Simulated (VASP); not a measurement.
# BAs5 (P-62m) in VASP: notebook

Runs on BAs5. Level: PBE. Tasks: single point, relaxation of cell and atoms.

Everything below comes from runs of VASP 6.6.1. Logs are shortened: lines on timing, memory, paths and dates and some standing lists are left out, and cuts for length are marked.

## (1) The cell of the first run

It takes space group P-62m (No. 189, hexagonal). Conventional cell: a = 4.981 Å, b = 4.981 Å, c = 5.141 Å, α = 90.00°, β = 90.00°, γ = 120.00°. B (site symmetry -62m) has 12 As at 2.88 to 2.95 Å within 3.8 Å. As (site symmetry m2m) has 10 As at 2.51 to 3.12 Å and 2 B at 2.95 Å within 3.3 Å. Within 3.8 Å of As (site symmetry -6) lie 3 B at 2.88 Å and 9 As at 2.88 to 3.12 Å.

The cell was generated, and may not be a known phase.

## (2) Single point, PBE

Input file INCAR:

```
  PREC = Accurate
  ENCUT = 500
  EDIFF = 1E-6
  ISMEAR = 0
  SIGMA = 0.1
  LREAL = F
  LASPH = T
  NELM = 120
  ALGO = Normal
  ISIF = 2
  LWAVE = F
  LCHARG = T
  GGA = PE
  LELF = T
  LVHAR = T
  NBANDS = 23
  GGA_COMPAT = F
```

Input file KPOINTS:

```
Automatic mesh
0
Gamma
  3 3 4
```

Input file POSCAR:

```
BAs5
1.0
    4.9806371397      0.0000000024      0.0000000000
   -2.4903185719      4.3133582888      0.0000000000
    0.0000000000      0.0000000000      5.1414024205
B As
1 5
Direct
    0.0000000000      0.0000000000      0.5000000000
    0.0000000000      0.7090194017      0.0000000000
    0.3333333333      0.6666666667      0.5000000000
    0.7090194017      0.0000000000      0.0000000000
    0.6666666667      0.3333333333      0.5000000000
    0.2909805983      0.2909805983      0.0000000000
```

Potentials or basis: VASP PAW PBE potentials, release 64 (B, As).

The run is started by

```
$ cat potpaw_PBE.64/B/POTCAR potpaw_PBE.64/As/POTCAR > POTCAR
$ mpirun -np 1 vasp_std > vasp.out
```

OUTCAR:

```text
PREC = Accurate
   ENCUT = 500
   EDIFF = 1E-6
   ISMEAR = 0
   LREAL = F
   LASPH = T
   NELM = 120
   ISIF = 2
   GGA = PE

 ion  position               nearest neighbor table
   1  0.000  0.000  0.500-
   2  0.000  0.709  0.000-   4 2.51   6 2.51
   3  0.333  0.667  0.500-   5 2.88   5 2.88   5 2.88
   4  0.709  0.000  0.000-   2 2.51   6 2.51
   5  0.667  0.333  0.500-   3 2.88   3 2.88   3 2.88
   6  0.291  0.291  0.000-   2 2.51   4 2.51

  LATTYP: Found a hexagonal cell.
 ALAT       =     4.9806371397
 C/A-ratio  =     1.0322780553

  Lattice vectors:

 A1 = (   4.9806371397,   0.0000000024,   0.0000000000)
 A2 = (  -2.4903185719,   4.3133582888,   0.0000000000)
 A3 = (   0.0000000000,   0.0000000000,   5.1414024205)

Analysis of symmetry for initial positions (statically):
=====================================================================
 Subroutine PRICEL returns:
 Original cell was already a primitive cell.

 Routine SETGRP: Setting up the symmetry group for a
 hexagonal supercell.

 Subroutine GETGRP returns: Found 12 space group operations
 (whereof 12 operations were pure point group operations)
 out of a pool of 24 trial point group operations.

The static configuration has the point symmetry D_3h.

Analysis of symmetry for dynamics (positions and initial velocities):
=====================================================================
 Subroutine PRICEL returns:
 Original cell was already a primitive cell.

 Routine SETGRP: Setting up the symmetry group for a
 hexagonal supercell.

 Subroutine GETGRP returns: Found 12 space group operations
 (whereof 12 operations were pure point group operations)
 out of a pool of 24 trial point group operations.

The dynamic configuration has the point symmetry D_3h.

 Subroutine INISYM returns: Found 12 space group operations
 (whereof 12 operations are pure point group operations),
 and found     1 'primitive' translations

----------------------------------------------------------------------------------------

                                     Primitive cell

  volume of cell :     110.4541

  direct lattice vectors                    reciprocal lattice vectors
     4.980637140  0.000000002  0.000000000     0.200777525  0.115918958  0.000000000
    -2.490318572  4.313358289  0.000000000    -0.000000000  0.231837917  0.000000000
     0.000000000  0.000000000  5.141402421     0.000000000  0.000000000  0.194499461

  length of vectors
     4.980637140  4.980637140  5.141402421     0.231837917  0.231837917  0.194499461

  position of ions in fractional coordinates (direct lattice)
     0.000000000  0.000000000  0.500000000
     0.000000000  0.709019402  0.000000000
     0.333333333  0.666666667  0.500000000
     0.709019402  0.000000000  0.000000000
     0.666666667  0.333333333  0.500000000
     0.290980598  0.290980598  0.000000000

  ion indices of the primitive-cell ions
   primitive index   ion index
                 1           1
                 2           2
                 3           3
                 4           4
                 5           5
                 6           6

----------------------------------------------------------------------------------------

 KPOINTS: Automatic mesh

Automatic generation of k-mesh.
 Grid dimensions read from file:
 generate k-points for:    3    3    4

 Generating k-lattice:

  Cartesian coordinates                     Fractional coordinates (reciprocal lattice)
     0.066925842  0.038639653  0.000000000     0.333333333  0.000000000  0.000000000
    -0.000000000  0.077279306  0.000000000    -0.000000000  0.333333333  0.000000000
     0.000000000  0.000000000  0.048624865     0.000000000  0.000000000  0.250000000

  Length of vectors
     0.077279306  0.077279306  0.048624865

  Shift w.r.t. Gamma in fractional coordinates (k-lattice)
     0.000000000  0.000000000  0.000000000

 Subroutine IBZKPT returns following result:
 ===========================================

 Found      9 irreducible k-points:

 Following reciprocal coordinates:
            Coordinates               Weight
  0.000000  0.000000  0.000000      1.000000
  0.333333  0.000000  0.000000      6.000000
  0.333333  0.333333  0.000000      2.000000
  0.000000  0.000000  0.250000      2.000000
  0.333333  0.000000  0.250000     12.000000
  0.333333  0.333333  0.250000      4.000000
  0.000000  0.000000  0.500000      1.000000
  0.333333  0.000000  0.500000      6.000000
  0.333333  0.333333  0.500000      2.000000
   k-points           NKPTS =      9   k-points in BZ     NKDIM =      9   number of bands    NBANDS=     23
   number of dos      NEDOS =    301   number of ions     NIONS =      6
   total plane-waves  NPLWV =  51840
   dimension x,y,z NGX =    36 NGY =   36 NGZ =   40
   dimension x,y,z NGXF=    72 NGYF=   72 NGZF=   80
   ions per type =               1   5
   NGX,Y,Z   is equivalent  to a cutoff of  12.02, 12.02, 12.93 a.u.
   NGXF,Y,Z  is equivalent  to a cutoff of  24.03, 24.03, 25.87 a.u.
 SYSTEM =  unknown system
   PREC   = accura    normal or accurate (medium, high low for compatibility)
   ISTART =      0    job   : 0-new  1-cont  2-samecut
   ICHARG =      2    charge: 1-file 2-atom 10-const
   ISPIN  =      1    spin polarized calculation?
   LNONCOLLINEAR =      F non collinear calculations
   LSORBIT =      F    spin-orbit coupling
   LASPH  =      T    aspherical Exc in radial PAW
   ENCUT  =  500.0 eV  36.75 Ry    6.06 a.u.   9.08  9.08  9.37*2*pi/ulx,y,z
   NELM   =    120;   NELMIN=  2; NELMDL= -5     # of ELM steps
   EDIFF  = 0.1E-05   stopping-criterion for ELM
   LREAL  =      F    real-space projection
   EDIFFG = 0.1E-04   stopping-criterion for IOM
   NSW    =      0    number of steps for IOM
   IBRION =     -1    ionic relax: 0-MD 1-quasi-New 2-CG
   NFREE  =      0    steps in history (QN), initial steepest desc. (CG)
   ISIF   =      2    stress and relaxation
   ISYM   =      2    0-nonsym 1-usesym 2-fastsym
   POTIM  = 0.5000    time-step for ionic-motion
   TEBEG  =    0.0;   TEEND  =   0.0 temperature during run
   PSTRESS=    0.0 pullay stress
   NELECT =      28.0000    total number of electrons
   NUPDOWN=      -1.0000    fix difference up-down
   EMIN   =  10.00;   EMAX   =-10.00  energy-range for DOS
   EFERMI =   0.00;   METHOD = LEGACY
   ISMEAR =     0;   SIGMA  =   0.10  broadening in eV -4-tet -1-fermi 0-gaus
   EFERMI_NEDOS =   21; number of points for ismear=-14 and -15
   IALGO  =     38    algorithm
   IMIX   =      4    mixing-type and parameters
     AMIX     =   0.40;   BMIX     =  1.00
     AMIX_MAG =   1.60;   BMIX_MAG =  1.00
  volume/ion in A,a.u.               =      18.41       124.23
  Fermi-wavevector in a.u.,A,eV,Ry     =   1.036096  1.957938 14.605796  1.073496
  Thomas-Fermi vector in A             =   2.170471
   LORBIT       =      0    0 simple, 1 ext, 2 COOP (PROOUT), +10 PAW based schemes
   GGA     = PE    functional components
   LHFCALC =     F    Hartree Fock is set to
   AEXX    =    0.0000 exact exchange contribution
   IVDW    =     0    specifies the selected vdW correction
   LEPSILON=     F    determine dielectric tensor
   LRPA    =     F    only Hartree local field effects (RPA)
 non-spin polarized calculation
 Gauss-broadening in eV      SIGMA  =   0.10
  energy-cutoff  :      500.00
  volume of cell :      110.45
 maximum number of plane-waves:      2829
   NGX = 19   NGY = 19   NGZ = 19

 number of electron      28.0000005 magnetization

 Free energy of the ion-electron system (eV)
  ---------------------------------------------------
  ext. energy  EPLUGINS =         0.00000000
  ---------------------------------------------------
  free energy    TOTEN  =       -24.77639410 eV

  energy without entropy =      -24.74788752  energy(sigma->0) =      -24.76214081

 E-fermi :   5.6326     XC(G=0): -10.5372

 val. band max:        5.5923907406   @ k =   0.3333   0.0000   0.2500
 cond. band min:       5.6499928866   @ k =   0.3333   0.0000   0.5000
 fundamental gap:      0.0576021460
 Fermi energy:         5.6325926435

 k-point     1 :       0.0000    0.0000    0.0000
  band No.  band energies     occupation
      1      -9.1590      2.00000
      2      -5.7488      2.00000
      3      -3.0131      2.00000
      4      -3.0131      2.00000
      5      -2.8739      2.00000
      6      -0.6602      2.00000
[... 15 lines left out ...]
     22      10.9432      0.00000
     23      11.3690      0.00000

 k-point     2 :       0.3333    0.0000    0.0000
  band No.  band energies     occupation
      1      -8.3838      2.00000
      2      -6.1778      2.00000
      3      -4.7157      2.00000
      4      -3.7785      2.00000
      5      -3.1003      2.00000
      6      -0.0974      2.00000
[... 15 lines left out ...]
     22      10.3934      0.00000
     23      10.4034      0.00000

 k-point     3 :       0.3333    0.3333    0.0000
  band No.  band energies     occupation
      1      -7.4199      2.00000
      2      -6.4042      2.00000
      3      -6.4042      2.00000
      4      -3.3339      2.00000
      5      -3.3339      2.00000
      6      -0.5758      2.00000
[... 15 lines left out ...]
     22      10.6594      0.00000
     23      10.6594      0.00000
[... 105 lines left out ...]
 k-point     8 :       0.3333    0.0000    0.5000
  band No.  band energies     occupation
      1      -7.8899      2.00000
      2      -6.4188      2.00000
      3      -4.9446      2.00000
      4      -4.1671      2.00000
      5      -3.4976      2.00000
      6      -0.8258      2.00000
[... 15 lines left out ...]
     22       8.8220      0.00000
     23      10.0018      0.00000

 k-point     9 :       0.3333    0.3333    0.5000
  band No.  band energies     occupation
      1      -7.2634      2.00000
      2      -5.3616      2.00000
      3      -5.3616      2.00000
      4      -5.1406      2.00000
      5      -5.1406      2.00000
      6      -2.1296      2.00000
[... 15 lines left out ...]
     22       9.4637      0.00000
     23       9.5007      0.00000

------------------------ aborting loop because EDIFF is reached ----------------------------------------

  FORCE on cell =-STRESS in cart. coord.  units (eV):
  Direction    XX          YY          ZZ          XY          YZ          ZX
  --------------------------------------------------------------------------------------
  -------------------------------------------------------------------------------------
  Total        0.0793639      0.0793639      0.0020937      0.0000000     -0.0000000      0.0000000
  in kB        1.1512025      1.1512025      0.0303699      0.0000000     -0.0000000      0.0000000
  external PRESSURE =       0.7775916 kB  Pullay stress =       0.0000000 kB

 VOLUME and BASIS-vectors are now :
 -----------------------------------------------------------------------------
  energy-cutoff  :      500.00
  volume of cell :      110.45
      direct lattice vectors                 reciprocal lattice vectors
     4.980637140  0.000000002  0.000000000     0.200777525  0.115918958  0.000000000
    -2.490318572  4.313358289  0.000000000    -0.000000000  0.231837917  0.000000000
     0.000000000  0.000000000  5.141402421     0.000000000  0.000000000  0.194499461

 POSITION                                       TOTAL-FORCE (eV/Angst)
 -----------------------------------------------------------------------------------
      0.00000      0.00000      2.57070         0.000000     -0.000000      0.000000
     -1.76568      3.05825      0.00000         0.027724     -0.048019      0.000000
     -0.00000      2.87557      2.57070         0.000000     -0.000000      0.000000
      3.53137      0.00000      0.00000        -0.055448     -0.000000      0.000000
      2.49032      1.43779      2.57070         0.000000      0.000000      0.000000
      0.72463      1.25510      0.00000         0.027724      0.048019     -0.000000
 -----------------------------------------------------------------------------------
    total drift:                                0.000000      0.000000     -0.000000

  FREE ENERGIE OF THE ION-ELECTRON SYSTEM (eV)
  ---------------------------------------------------
  free  energy   TOTEN  =       -24.7763941038 eV

  energy  without entropy=      -24.7478875182  energy(sigma->0) =      -24.76214081
```

It took 16 s on 1 thread of Intel Xeon (Emerald Rapids), shared host; peak memory 0.22 GiB.

Results:

* Free energy: -24.7764 eV
* Pressure: 0.1 GPa
* Largest force: 0.055 eV/Å
* Band gap on the k mesh: zero (bands 14 and 15 overlap by 2.67 eV)

Forces in eV/Å, atoms in the order of the input:
```
B    0.000  0.000  0.000
As   0.028 -0.048  0.000
As   0.000  0.000  0.000
As  -0.055  0.000  0.000
As   0.000  0.000  0.000
As   0.028  0.048  0.000
```

Caveat: the k points lie up to 0.49 Å⁻¹ apart, too coarse for converged energies and pressures of a metal.

[end of part 1 of 2]

The gap in the log of VASP goes by the Fermi energy; the results here count the filled bands.